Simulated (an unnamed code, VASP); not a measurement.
# MoSeS in VASP and in the unnamed code

File INCAR:

```
SYSTEM = MoSeS
ALGO = Normal ; DIPOL = 0.5 0.5 0.627
EDIFF = 1E-6 ; ENCUT = 400
GGA = PS ; GGA_COMPAT = .False.
IDIPOL = 3 ; ISIF = 2
ISMEAR = 0 ; LASPH = .True.
LCHARG = .False. ; LDIPOL = .True.
LREAL = .False. ; LWAVE = .False.
NBANDS = 20 ; NELM = 120
NELMDL = -8 ; PREC = Accurate
SIGMA = 0.04
```

File KPOINTS:

```
k-points
0
Gamma
  12 12 1
  0 0 0
```

File POSCAR:

```
MoSeS
1.0
    3.2033500027      0.0000000000      0.0000000000
   -1.6016750014      2.7741824796      0.0000000000
    0.0000000000      0.0000000000     24.5400000000
S Mo Se
1 1 1
Direct
    0.0000000000      0.0000000000      0.5623838705
    0.3333333333      0.6666666667      0.6248516137
    0.0000000000      0.0000000000      0.6942154794
```

Input for the unnamed code:

```yaml
crystal:
  lattice:
    - [3.2033500027, 0.0, 0.0]
    - [-1.6016750014, 2.7741824796, 0.0]
    - [0.0, 0.0, 24.54]
  atoms:
    - { symbol: S, position: [0.0, 0.0, 0.5623838705] }
    - { symbol: Mo, position: [0.3333333333, 0.6666666667, 0.6248516137] }
    - { symbol: Se, position: [0.0, 0.0, 0.6942154794] }
basis:
  ecutwfc: 420
kpoints:
  mp_grid: { grid: [12, 12, 1] }
hamiltonian:
  xc: pbesol
  pseudopotentials: { kind: paw, paw: { folder: soft_1 } }
scf:
  occupations: { method: gaussian, width: 0.04 }
  n_extra_bands: 7
  max_iter: 160
output:
  forces: true
  eigenvalues: true
  write_density: true
  write_potential: true
  elf: true
  volumetric_format: npy
efield:
  axis: 3
  dipole_correction: true
```

Alike in both runs: task single point; functional PBEsol; k mesh 12 × 12 × 1; occupations gaussian, width 0.04 eV; no spin polarisation.

```csv
,VASP,unnamed code
version,VASP 6.6.1,unnamed code
potentials or method,"VASP PAW PBE potentials, release 64 (S, Mo_sv, Se), cutoff 400 eV","scalar-relativistic, plane waves, PAW"
valence electrons in the cell,26,36
```

|  | VASP | unnamed code | unnamed code less VASP |
| --- | --- | --- | --- |
| gap on the k mesh at the Fermi level (eV) | 1.71 | 1.71 | -0.002 |
| least direct gap on the mesh (eV) | 1.71 | 1.71 | -0.002 |
| rms of the force components (eV/Å) | 0.060 | 0.062 | +0.0018 |

VASP's potentials were made for PBE, not for PBEsol, and the unnamed code warns of the same on its side. Atom by atom the forces differ by 0.022 eV/Å (rms over components). VASP's potentials hold 26 valence electrons a cell and the unnamed code's 36, so a difference there can come from the potentials and not from the codes.

Cost of the runs:

|  | VASP | unnamed code |
| --- | --- | --- |
| wall time | not given | 7.6 s |
| run on | 1 core | 2 threads |
| processor | Intel Xeon 6975P-C | Intel Xeon Platinum 8259CL (Skylake/Cascade Lake) |
| launch command | `mpirun -np 1 vasp_std > vasp.out` | `dft run input.yaml --threads 2 --pin off --max-ram 5120MiB --backend cpu --events-out ev --progress --plain --runs-dir out` |

Each time is that of a single run on a host shared with other jobs, which can slow it. A run may also have computed things that aren't shown. The unnamed code was a development build.
